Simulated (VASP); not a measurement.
# GaP (lda) (R3m) in VASP: notebook

GaP (lda) is run at these levels: LDA; tasks: single point.

Everything below comes from runs of VASP 6.6.1. Logs are shortened: lines on timing, memory, paths and dates and some standing lists are left out, and cuts for length are marked.

### Step 1. The cell of the first run

It takes space group R3m (No. 160, trigonal). Conventional cell: a = 3.793 Å, b = 3.793 Å, c = 9.525 Å, α = 90.00°, β = 90.00°, γ = 120.00°. Within 3.1 Å of Ga (site symmetry 3m) lie 4 P at 2.34 to 2.36 Å. P (site symmetry 3m) has 4 Ga at 2.34 to 2.36 Å within 3.1 Å.

### Step 2. Single point, LDA (strained cell)

INCAR reads:

```
PREC = Accurate
ENCUT = 500
EDIFF = 1E-6
ISMEAR = 0
SIGMA = 0.02
LREAL = False
LASPH = True
NELM = 120
ALGO = Normal
ISIF = 2
LWAVE = False
LCHARG = False
GGA = CA
NBANDS = 16
GGA_COMPAT = False
```

KPOINTS reads:

```
Automatic mesh
0
Gamma
  9 9 9
```

POSCAR reads:

```
GaP
1.0
    0.0449275206      2.7271005010      2.7271005010
    2.7271005010      0.0449275206      2.7271005010
    2.7271005010      2.7271005010      0.0449275206
Ga P
1 1
Direct
    0.0011069068      0.0011069068      0.0011069068
    0.2488930932      0.2488930932      0.2488930932
```

Potentials or basis: VASP PAW LDA potentials, release 64 (Ga_d, P).

Launch:

```console
$ cat potpaw_LDA.64/Ga_d/POTCAR potpaw_LDA.64/P/POTCAR > POTCAR
$ mpirun -np 1 vasp_std > vasp.out
```

OUTCAR:

```text
PREC = Accurate
   ENCUT = 500
   EDIFF = 1E-6
   ISMEAR = 0
   LREAL = False
   LASPH = True
   NELM = 120
   ISIF = 2
   GGA = CA

 ion  position               nearest neighbor table
   1  0.001  0.001  0.001-   2 2.34   2 2.34   2 2.34   2 2.36
   2  0.249  0.249  0.249-   1 2.34   1 2.34   1 2.34   1 2.36

  LATTYP: Found a trigonal (rhomboedric) cell.
 ALAT       =     3.8569641906
 COS(alpha) =     0.5164043864

  Lattice vectors:

 A1 = (   0.0449275206,   2.7271005010,   2.7271005010)
 A2 = (   2.7271005010,   0.0449275206,   2.7271005010)
 A3 = (   2.7271005010,   2.7271005010,   0.0449275206)

Analysis of symmetry for initial positions (statically):
=====================================================================
 Subroutine PRICEL returns:
 Original cell was already a primitive cell.

 Routine SETGRP: Setting up the symmetry group for a
 trigonal (rhombohedral) supercell.

 Subroutine GETGRP returns: Found  6 space group operations
 (whereof  6 operations were pure point group operations)
 out of a pool of 12 trial point group operations.

The static configuration has the point symmetry C_3v.

Analysis of symmetry for dynamics (positions and initial velocities):
=====================================================================
 Subroutine PRICEL returns:
 Original cell was already a primitive cell.

 Routine SETGRP: Setting up the symmetry group for a
 trigonal (rhombohedral) supercell.

 Subroutine GETGRP returns: Found  6 space group operations
 (whereof  6 operations were pure point group operations)
 out of a pool of 12 trial point group operations.

The dynamic configuration has the point symmetry C_3v.

 Subroutine INISYM returns: Found  6 space group operations
 (whereof  6 operations are pure point group operations),
 and found     1 'primitive' translations

----------------------------------------------------------------------------------------

                                     Primitive cell

  volume of cell :      39.5610

  direct lattice vectors                    reciprocal lattice vectors
     0.044927521  2.727100501  2.727100501    -0.187939022  0.184893009  0.184893009
     2.727100501  0.044927521  2.727100501     0.184893009 -0.187939022  0.184893009
     2.727100501  2.727100501  0.044927521     0.184893009  0.184893009 -0.187939022

  length of vectors
     3.856964191  3.856964191  3.856964191     0.322012306  0.322012306  0.322012306

  position of ions in fractional coordinates (direct lattice)
     0.001106907  0.001106907  0.001106907
     0.248893093  0.248893093  0.248893093

  ion indices of the primitive-cell ions
   primitive index   ion index
                 1           1
                 2           2

----------------------------------------------------------------------------------------

 KPOINTS: Automatic mesh

Automatic generation of k-mesh.
 Grid dimensions read from file:
 generate k-points for:    9    9    9

 Generating k-lattice:

  Cartesian coordinates                     Fractional coordinates (reciprocal lattice)
    -0.020882114  0.020543668  0.020543668     0.111111111 -0.000000000 -0.000000000
     0.020543668 -0.020882114  0.020543668    -0.000000000  0.111111111 -0.000000000
     0.020543668  0.020543668 -0.020882114    -0.000000000 -0.000000000  0.111111111

  Length of vectors
     0.035779145  0.035779145  0.035779145

  Shift w.r.t. Gamma in fractional coordinates (k-lattice)
     0.000000000  0.000000000  0.000000000

 Subroutine IBZKPT returns following result:
 ===========================================

 Found     85 irreducible k-points:

 Following reciprocal coordinates:
            Coordinates               Weight
  0.000000  0.000000  0.000000      1.000000
  0.111111  0.000000 -0.000000      6.000000
  0.222222  0.000000  0.000000      6.000000
  0.333333  0.000000  0.000000      6.000000
  0.444444  0.000000  0.000000      6.000000
  0.111111  0.111111 -0.000000      6.000000
[... 16 lines left out ...]
 -0.333333  0.333333  0.000000      6.000000
  0.444444  0.444444  0.000000      6.000000
 [... further k-points ...]
   k-points           NKPTS =     85   k-points in BZ     NKDIM =     85   number of bands    NBANDS=     16
   number of dos      NEDOS =    301   number of ions     NIONS =      2
   total plane-waves  NPLWV =  21952
   dimension x,y,z NGX =    28 NGY =   28 NGZ =   28
   dimension x,y,z NGXF=    56 NGYF=   56 NGZF=   56
   ions per type =               1   1
   NGX,Y,Z   is equivalent  to a cutoff of  12.07, 12.07, 12.07 a.u.
   NGXF,Y,Z  is equivalent  to a cutoff of  24.14, 24.14, 24.14 a.u.
 SYSTEM =  unknown system
   PREC   = accura    normal or accurate (medium, high low for compatibility)
   ISTART =      0    job   : 0-new  1-cont  2-samecut
   ICHARG =      2    charge: 1-file 2-atom 10-const
   ISPIN  =      1    spin polarized calculation?
   LNONCOLLINEAR =      F non collinear calculations
   LSORBIT =      F    spin-orbit coupling
   LASPH  =      T    aspherical Exc in radial PAW
   ENCUT  =  500.0 eV  36.75 Ry    6.06 a.u.   7.03  7.03  7.03*2*pi/ulx,y,z
   NELM   =    120;   NELMIN=  2; NELMDL= -5     # of ELM steps
   EDIFF  = 0.1E-05   stopping-criterion for ELM
   LREAL  =      F    real-space projection
   EDIFFG = 0.1E-04   stopping-criterion for IOM
   NSW    =      0    number of steps for IOM
   IBRION =     -1    ionic relax: 0-MD 1-quasi-New 2-CG
   NFREE  =      0    steps in history (QN), initial steepest desc. (CG)
   ISIF   =      2    stress and relaxation
   ISYM   =      2    0-nonsym 1-usesym 2-fastsym
   POTIM  = 0.5000    time-step for ionic-motion
   TEBEG  =    0.0;   TEEND  =   0.0 temperature during run
   PSTRESS=    0.0 pullay stress
   NELECT =      18.0000    total number of electrons
   NUPDOWN=      -1.0000    fix difference up-down
   EMIN   =  10.00;   EMAX   =-10.00  energy-range for DOS
   EFERMI =   0.00;   METHOD = LEGACY
   ISMEAR =     0;   SIGMA  =   0.02  broadening in eV -4-tet -1-fermi 0-gaus
   EFERMI_NEDOS =   21; number of points for ismear=-14 and -15
   IALGO  =     38    algorithm
   IMIX   =      4    mixing-type and parameters
     AMIX     =   0.40;   BMIX     =  1.00
     AMIX_MAG =   1.60;   BMIX_MAG =  1.00
  volume/ion in A,a.u.               =      19.78       133.49
  Fermi-wavevector in a.u.,A,eV,Ry     =   1.259147  2.379443 21.571381  1.585452
  Thomas-Fermi vector in A             =   2.392722
   LORBIT       =      0    0 simple, 1 ext, 2 COOP (PROOUT), +10 PAW based schemes
   GGA     = CA    functional components
   LHFCALC =     F    Hartree Fock is set to
   AEXX    =    0.0000 exact exchange contribution
   IVDW    =     0    specifies the selected vdW correction
   LEPSILON=     F    determine dielectric tensor
   LRPA    =     F    only Hartree local field effects (RPA)
 non-spin polarized calculation
 Gauss-broadening in eV      SIGMA  =   0.02
  energy-cutoff  :      500.00
  volume of cell :       39.56
 maximum number of plane-waves:      1019
   NGX = 15   NGY = 15   NGZ = 15

 number of electron      17.9999998 magnetization

 Free energy of the ion-electron system (eV)
  ---------------------------------------------------
  ext. energy  EPLUGINS =         0.00000000
  ---------------------------------------------------
  free energy    TOTEN  =       -10.44439132 eV

  energy without entropy =      -10.44439132  energy(sigma->0) =      -10.44439132

 E-fermi :   4.9365     XC(G=0): -10.2675

 val. band max:        4.8128776391   @ k =   0.0000   0.0000   0.0000
 cond. band min:       6.1119742116   @ k =   0.4444   0.4444   0.0000
 fundamental gap:      1.2990965725
 Fermi energy:         4.9364741826

 k-point     1 :       0.0000    0.0000    0.0000
  band No.  band energies     occupation
      1     -10.0025      2.00000
      2     -10.0025      2.00000
      3     -10.0013      2.00000
      4      -9.8969      2.00000
      5      -9.8969      2.00000
      6      -7.9398      2.00000
[... 8 lines left out ...]
     15      14.5790      0.00000
     16      14.5790      0.00000

 k-point     2 :       0.1111    0.0000   -0.0000
  band No.  band energies     occupation
      1     -10.0140      2.00000
      2      -9.9983      2.00000
      3      -9.9971      2.00000
      4      -9.8973      2.00000
      5      -9.8968      2.00000
      6      -7.7724      2.00000
[... 8 lines left out ...]
     15      14.0158      0.00000
     16      14.1658      0.00000

 k-point     3 :       0.2222    0.0000    0.0000
  band No.  band energies     occupation
      1     -10.0409      2.00000
      2      -9.9888      2.00000
      3      -9.9877      2.00000
      4      -9.8970      2.00000
      5      -9.8954      2.00000
      6      -7.2899      2.00000
[... 8 lines left out ...]
     15      13.7115      0.00000
     16      14.5834      0.00000

 k-point     4 :       0.3333    0.0000    0.0000
  band No.  band energies     occupation
      1     -10.0687      2.00000
      2      -9.9804      2.00000
      3      -9.9791      2.00000
      4      -9.8944      2.00000
      5      -9.8915      2.00000
      6      -6.5683      2.00000
[... 8 lines left out ...]
     15      14.3589      0.00000
     16      14.5563      0.00000
[... 324 lines left out ...]
 k-point    22 :      -0.4444    0.3333    0.0000
  band No.  band energies     occupation
      1     -10.1064      2.00000
      2      -9.9545      2.00000
      3      -9.9406      2.00000
      4      -9.9194      2.00000
      5      -9.8823      2.00000
      6      -4.9675      2.00000
[... 8 lines left out ...]
     15      15.8655      0.00000
     16      18.7050      0.00000

 k-point    23 :      -0.3333    0.3333    0.0000
  band No.  band energies     occupation
      1     -10.0976      2.00000
      2      -9.9634      2.00000
      3      -9.9472      2.00000
      4      -9.9080      2.00000
      5      -9.8904      2.00000
      6      -5.0412      2.00000
[... 8 lines left out ...]
     15      14.2702      0.00000
     16      19.7595      0.00000

 k-point    24 :       0.4444    0.4444    0.0000
  band No.  band energies     occupation
      1     -10.1194      2.00000
      2      -9.9371      2.00000
      3      -9.9353      2.00000
      4      -9.9323      2.00000
      5      -9.8742      2.00000
      6      -5.0573      2.00000
[... 8 lines left out ...]
     15      17.0817      0.00000
     16      18.2999      0.00000

 [... further k-points ...]

------------------------ aborting loop because EDIFF is reached ----------------------------------------

  FORCE on cell =-STRESS in cart. coord.  units (eV):
  Direction    XX          YY          ZZ          XY          YZ          ZX
  --------------------------------------------------------------------------------------
  -------------------------------------------------------------------------------------
  Total       -0.1914441     -0.1914441     -0.1914441     -0.2903397     -0.2903397     -0.2903397
  in kB       -7.7532752     -7.7532752     -7.7532752    -11.7584361    -11.7584361    -11.7584361
  external PRESSURE =      -7.7532752 kB  Pullay stress =       0.0000000 kB

 VOLUME and BASIS-vectors are now :
 -----------------------------------------------------------------------------
  energy-cutoff  :      500.00
  volume of cell :       39.56
      direct lattice vectors                 reciprocal lattice vectors
     0.044927521  2.727100501  2.727100501    -0.187939022  0.184893009  0.184893009
     2.727100501  0.044927521  2.727100501     0.184893009 -0.187939022  0.184893009
     2.727100501  2.727100501  0.044927521     0.184893009  0.184893009 -0.187939022

 POSITION                                       TOTAL-FORCE (eV/Angst)
 -----------------------------------------------------------------------------------
      0.00609      0.00609      0.00609        -0.001089     -0.001089     -0.001089
      1.36870      1.36870      1.36870         0.001089      0.001089      0.001089
 -----------------------------------------------------------------------------------
    total drift:                               -0.000273     -0.000273     -0.000273

  FREE ENERGIE OF THE ION-ELECTRON SYSTEM (eV)
  ---------------------------------------------------
  free  energy   TOTEN  =       -10.4443913237 eV

  energy  without entropy=      -10.4443913237  energy(sigma->0) =      -10.44439132
```

Wall time 55 s (1 thread of Intel Xeon 8259CL, shared host); peak memory 0.18 GiB.

What came out:

* Free energy: -10.4444 eV
* Pressure: -0.8 GPa
* Band gap on the k mesh: 1.30 eV, indirect (least direct gap 1.72 eV)

Caveat: the cell differs from its parent crystal (strained cell).

### Step 3. Single point, LDA (strained cell)

INCAR reads:

```
SYSTEM = GaP
ALGO     = Normal         ! electronic algorithm
EDIFF    = 1E-6           ! SCF threshold, eV
ENCUT    = 500            ! plane-wave cutoff, eV
GGA      = CA             ! functional
GGA_COMPAT= .False.      
ISIF     = 2              ! what is computed and relaxed
ISMEAR   = 0              ! smearing method
LASPH    = .True.         ! aspherical terms in the spheres
LCHARG   = .False.        ! write CHGCAR
LREAL    = .False.        ! projectors in reciprocal space
LWAVE    = .False.        ! write WAVECAR
NBANDS   = 16             ! bands
NELM     = 120            ! most SCF steps
PREC     = Accurate       ! precision mode
SIGMA    = 0.02           ! smearing width, eV
```

KPOINTS reads:

```
k-points
0
Gamma
  9 9 9
  0 0 0
```

POSCAR reads:

```
GaP
1.0
    0.0411464447      2.7289910390      2.7289910390
    2.7289910390      0.0411464447      2.7289910390
    2.7289910390      2.7289910390      0.0411464447
Ga P
1 1
Direct
    0.0009907563      0.0009907563      0.0009907563
    0.2490092437      0.2490092437      0.2490092437
```

Potentials or basis: VASP PAW LDA potentials, release 64 (Ga_d, P).

Launch:

```console
$ cat potpaw_LDA.64/Ga_d/POTCAR potpaw_LDA.64/P/POTCAR > POTCAR
$ mpirun -np 1 vasp_std > vasp.out
```

Wall time 60 s (1 thread of Intel Xeon 8259CL, shared host); peak memory 0.17 GiB.

It converged, with:

```yaml
Free_energy: -10.4446 eV
Pressure: -1.1 GPa
Band_gap_on_the_k_mesh: 1.32 eV, indirect (least direct gap 1.70 eV)
```

Stress tensor (GPa, compression positive):
```
-1.14 -1.07 -1.07
-1.07 -1.14 -1.07
-1.07 -1.07 -1.14
```

Levels at points of the mesh, in eV from the valence-band top:
```tsv
k point	band 6	band 7	band 8	band 9	band 10	band 11	band 12	band 13
(0.00, 0.00, 0.00)	-12.71	-0.18	0.00	0.00	1.70	3.58	3.82	3.82
```

Caveat: the cell differs from its parent crystal (strained cell).

### Step 4. Single point, LDA (strained cell)

INCAR reads:

```
PREC = Accurate
ENCUT = 500
EDIFF = 1E-6
ISMEAR = 0
SIGMA = 0.02
LREAL = False
LASPH = True
NELM = 120
ALGO = Normal
ISIF = 2
LWAVE = False
LCHARG = True
GGA = CA
LELF = True
LVHAR = True
NBANDS = 16
GGA_COMPAT = False
```

KPOINTS reads:

```
regular mesh
0
Gamma
  9 9 9
```

POSCAR reads:

```
GaP
1.0
    0.0423602005      2.7283841611      2.7283841611
    2.7283841611      0.0423602005      2.7283841611
    2.7283841611      2.7283841611      0.0423602005
Ga P
1 1
Direct
    0.0010092067      0.0010092067      0.0010092067
    0.2489907933      0.2489907933      0.2489907933
```

Launch:

```console
$ cat potpaw_LDA.64/Ga_d/POTCAR potpaw_LDA.64/P/POTCAR > POTCAR
$ mpirun -np 1 vasp_std > vasp.out
```

Wall time 68 s (1 thread of Intel Xeon 8259CL, shared host); peak memory 0.17 GiB.

The run converged. Its results:

```yaml
Free_energy: -10.4446 eV
Pressure: -1.0 GPa
Largest_force: 0.003 eV/Å
Band_gap_on_the_k_mesh: 1.31 eV, indirect (least direct gap 1.71 eV)
```

Forces in eV/Å, atoms in the order of the input:
```
Ga   0.002  0.002  0.002
P   -0.002 -0.002 -0.002
```

Stress tensor (GPa, compression positive):
```
-1.02 -1.11 -1.11
-1.11 -1.02 -1.11
-1.11 -1.11 -1.02
```

Levels at points of the mesh, in eV from the valence-band top:
```tsv
k point	band 5	band 6	band 7	band 8	band 9	band 10	band 11	band 12	band 13	band 14
(0.00, 0.00, 0.00)	-14.70	-12.73	-0.19	0.00	0.00	1.71	3.58	3.82	3.82	8.53
```

Caveat: the cell differs from its parent crystal (strained cell).

### Step 5. Single point, LDA

This run uses another cell than the first one, of 19.84 Å³/atom, 1.003 times its volume.

INCAR reads:

```
  ALGO = Normal
  EDIFF = 1E-6
  ENCUT = 500
  GGA_COMPAT = False
  ISIF = 2
  ISMEAR = 0
  LASPH = True
  LCHARG = False
  LREAL = False
  LWAVE = False
  NBANDS = 16
  NELM = 120
  PREC = Accurate
  SIGMA = 0.01
```

KPOINTS reads:

```
k-points
0
Gamma
  9 9 9
```

POSCAR is that of step 4.

Launch:

```console
$ cat potpaw_LDA.64/Ga_d/POTCAR potpaw_LDA.64/P/POTCAR > POTCAR
$ mpirun -np 1 vasp_std > vasp.out
```

Run time: 70 s. Hardware: 1 thread of Intel Xeon 8259CL, shared host; peak memory 0.17 GiB.

Results (log left out):

```yaml
Free_energy: -10.4446 eV
Pressure: -1.0 GPa
Largest_force: 0.003 eV/Å
Band_gap_on_the_k_mesh: 1.31 eV, indirect (least direct gap 1.71 eV)
```

Forces on the atoms (eV/Å):
```
Ga   0.002  0.002  0.002
P   -0.002 -0.002 -0.002
```

Stress tensor (GPa, compression positive):
```
-1.02 -1.11 -1.11
-1.11 -1.02 -1.11
-1.11 -1.11 -1.02
```

Levels at points of the mesh, in eV from the valence-band top:
```
           k point  band 7  band 8  band 9  band 10  band 11  band 12
(0.00, 0.00, 0.00)   -0.19    0.00    0.00     1.71     3.58     3.82
```

A k mesh can miss the band edges. Expect the measured gap to be larger: semilocal functionals such as LDA lack the derivative discontinuity.

### Step 6. Summary

```tsv
cell	smearing	gap on the mesh (eV)	pressure (GPa)
a = 3.857 Å, angles 58.9°, 2 atoms	gaussian 0.02 eV	1.30	-0.8
a = 3.860 Å, angles 59.0°, 2 atoms	gaussian 0.02 eV	1.32	-1.1
a = 3.859 Å, angles 59.0°, 2 atoms	gaussian 0.02 eV	1.31	-1.0
a = 3.859 Å, angles 59.0°, 2 atoms	gaussian 0.01 eV	1.31	-1.0
```

Alike in all rows: task single point; level LDA; potentials or basis VASP PAW LDA potentials, release 64 (Ga_d, P); no spin polarisation; k mesh 9 × 9 × 9; cutoff (eV) 500.

Absolute energies hang on the potentials; compare differences alone.
